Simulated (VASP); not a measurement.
RuRh, 8 atoms in the cell. The typed cell holds 8 atoms: a = 5.419 Å, b = 5.419 Å, c = 4.298 Å, α = 90.00°, β = 90.00°, γ = 120.00°. 

| Quantity | Value |
| --- | --- |
| Program | VASP 6.6.1 |
| Task | single point |
| Functional | PBEsol |
| Potentials or basis | VASP PAW PBE potentials, release 64 (Ru_pv, Rh_pv) |
| Cutoff | 400 eV |
| k mesh | 2 × 2 × 2 |
| Occupations | methfessel-paxton, width 0.05 eV |
| Spin | no spin polarisation |
| Dipole correction | no |
| Further INCAR settings | ALGO = Normal; EDIFF = 1e-06; NBANDS = 68 |

Potentials or basis: VASP PAW PBE potentials, release 64 (Ru_pv, Rh_pv).

Launch:

```sh
$ cat potpaw_PBE.64/Ru_pv/POTCAR potpaw_PBE.64/Rh_pv/POTCAR > POTCAR
$ mpirun -np 1 vasp_std > vasp.out
```

Hardware: 1 thread of AMD EPYC 9R45 96-Core Processor (Zen 5) (shared host).

Question: Estimate the wall time of this run.

Answer: It took 41 s on 1 thread of AMD EPYC 9R45 96-Core Processor (Zen 5) (shared host), peak memory 0.16 GiB. Counts: scf iterations 21, k points 8.
